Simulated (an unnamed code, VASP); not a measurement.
# Li2W: VASP beside the unnamed code

The input INCAR:

```
ALGO = Fast ; EDIFF = 1E-7
EDIFFG = -0.01 ; ENCUT = 600
GGA = PE ; IBRION = 2
ISIF = 3 ; ISMEAR = 0
LASPH = True ; LCHARG = False
LREAL = False ; LWAVE = False
NELM = 80 ; NSW = 100
PREC = Accurate ; SIGMA = 0.1
```

File KPOINTS:

```
k-points
0
Gamma
  18 18 6
```

POSCAR

```
Li2W
1.0
    2.7245741740      0.0000000000      0.0000000000
   -1.3622870870      2.3595504492      0.0000000000
    0.0000000000      0.0000000000      7.6590839987
Li W
2 1
Direct
    0.6666666667      0.3333333333      0.8207441104
    0.6666666667      0.3333333333      0.1792558896
    0.3333333333      0.6666666667      0.5000000000
```

Input for the unnamed code:

```yaml
crystal:
  lattice:
    - [2.724574174, 0.0, 0.0]
    - [-1.362287087, 2.3595504492, 0.0]
    - [0.0, 0.0, 7.6590839987]
  atoms:
    - { symbol: Li, position: [0.6666666667, 0.3333333333, 0.8207441104] }
    - { symbol: Li, position: [0.6666666667, 0.3333333333, 0.1792558896] }
    - { symbol: W, position: [0.3333333333, 0.6666666667, 0.5] }
basis:
  ecutwfc: 420
kpoints:
  mp_grid: { grid: [18, 18, 6] }
hamiltonian:
  xc: pbe
scf:
  occupations: { method: gaussian, width: 0.1 }
output:
  forces: true
  stress: true
  eigenvalues: true
  write_density: true
  write_potential: true
  elf: true
  volumetric_format: npy
relax:
  adjacent_minimum: "off"
  f_tol: 0.01
  max_steps: 80
  cell: { stress_tol: 0.05 }
```

Alike in both runs: task relaxation of cell and atoms; functional PBE; k mesh 18 × 18 × 6; occupations gaussian, width 0.1 eV; no spin polarisation.

|  | VASP | unnamed code |
| --- | --- | --- |
| version | VASP 6.6.1 | unnamed code |
| potentials or method | VASP PAW PBE potentials, release 64 (Li_sv, W_sv) | scalar-relativistic, plane waves, PAW |
| plane-wave cutoff (eV) | 600 | 420 |
| valence electrons in the cell | 20 | 20 |

VASP gave:

```
gap on the k mesh at the Fermi level, each at its own relaxed structure (eV)  : none
relaxed volume (Å³/atom)                                                      : 16.42
relaxed length of the cell vector where the two differ most in proportion (Å) : 7.653
```

Task: Estimate the unnamed code's values.

Result: gap on the k mesh at the Fermi level, each at its own relaxed structure (eV): none; relaxed volume (Å³/atom): 16.44; relaxed length of the cell vector where the two differ most in proportion (Å): 7.668.

A gap of «none» marks a metal or a gap that the smearing closes.

Neither program's run includes spin-orbit coupling. Noted on VASP's run: the cutoff is under 1.25 times that of the potentials, so the pressure is a little rough.

Cost of the runs:

- unnamed code: 33 s of wall time on 1 thread of an Intel Xeon Platinum 8488C (Sapphire Rapids), started by `dft run input.yaml --threads 1 --pin off --max-ram 2048MiB --backend cpu --events-out ev --progress --plain --runs-dir out`.

Each time is that of a single run on a shared host, so it is rough. The unnamed code's time covers its whole relaxation, of 5 steps. The unnamed code was a development build.
